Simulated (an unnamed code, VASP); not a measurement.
**InSb3: VASP beside the unnamed code**

File INCAR:

```
PREC = Accurate ; ENCUT = 520
EDIFF = 1E-7 ; ISMEAR = 0
SIGMA = 0.15 ; LREAL = F
LASPH = T ; NELM = 80
ALGO = Normal ; ISIF = 2
LWAVE = F ; LCHARG = F
GGA = PS ; IVDW = 12
NBANDS = 22
```

Contents of KPOINTS:

```
regular mesh
0
Gamma
  12 12 12
```

POSCAR

```
InSb3
1.0
    0.0000000000      3.6620664019      3.6620664019
    3.6620664019      0.0000000000      3.6620664019
    3.6620664019      3.6620664019      0.0000000000
In Sb
1 3
Direct
    0.0000000000      0.0000000000      0.0000000000
    0.2500000000      0.2500000000      0.2500000000
    0.7500000000      0.7500000000      0.7500000000
    0.5118242723      0.5118242723      0.5118242723
```

Input for the unnamed code:

```yaml
crystal:
  lattice:
    - [0.0, 3.6620664019, 3.6620664019]
    - [3.6620664019, 0.0, 3.6620664019]
    - [3.6620664019, 3.6620664019, 0.0]
  atoms:
    - { symbol: In, position: [0.0, 0.0, 0.0] }
    - { symbol: Sb, position: [0.25, 0.25, 0.25] }
    - { symbol: Sb, position: [0.75, 0.75, 0.75] }
    - { symbol: Sb, position: [0.5118242723, 0.5118242723, 0.5118242723] }
basis:
  ecutwfc: 420
kpoints:
  mp_grid: { grid: [12, 12, 12] }
hamiltonian:
  xc: pbesol
  dispersion: d3bj
scf:
  occupations: { method: gaussian, width: 0.15 }
output:
  forces: true
  stress: true
  eigenvalues: true
  write_density: true
  write_potential: true
  elf: true
  volumetric_format: npy
```

Alike in both runs: task single point; functional PBEsol; dispersion D3(BJ); k mesh 12 × 12 × 12; occupations gaussian, width 0.15 eV; no spin polarisation.

|  | VASP | unnamed code |
| --- | --- | --- |
| version | VASP 6.6.1 | unnamed code |
| potentials or method | VASP PAW PBE potentials, release 64 (In_d, Sb) | scalar-relativistic, plane waves, PAW |
| plane-wave cutoff (eV) | 520 | 420 |
| valence electrons in the cell | 28 | 58 |

```csv
,VASP,unnamed code,unnamed code less VASP
gap on the k mesh at the Fermi level (eV),none,none,-
pressure (GPa),0.6,0.6,-0.05
"traceless stress, the component that is largest in VASP (GPa)",0.12,0.12,-0.006
rms of the force components (eV/Å),0.163,0.158,-0.0049
```

VASP's potentials were made for PBE, not for PBEsol. Atom by atom the forces differ by 0.005 eV/Å (rms over components). A gap of «none» marks a metal or a gap that the smearing closes. VASP's potentials hold 28 valence electrons a cell and the unnamed code's 58, so a difference there can come from the potentials and not from the codes.

Spin-orbit coupling is off throughout.

Run times:

- unnamed code: 23 s of wall time on 1 thread of an AMD EPYC 9R45 (Zen 5), started by `dft run input.yaml --threads 1 --pin off --max-ram 2560MiB --backend cpu --events-out ev --progress --plain --runs-dir out`.

Each run was timed once on a host shared with other jobs, which can slow it. A time includes anything else that the run computed. The unnamed code was a development build. These times show the scale of the cost.
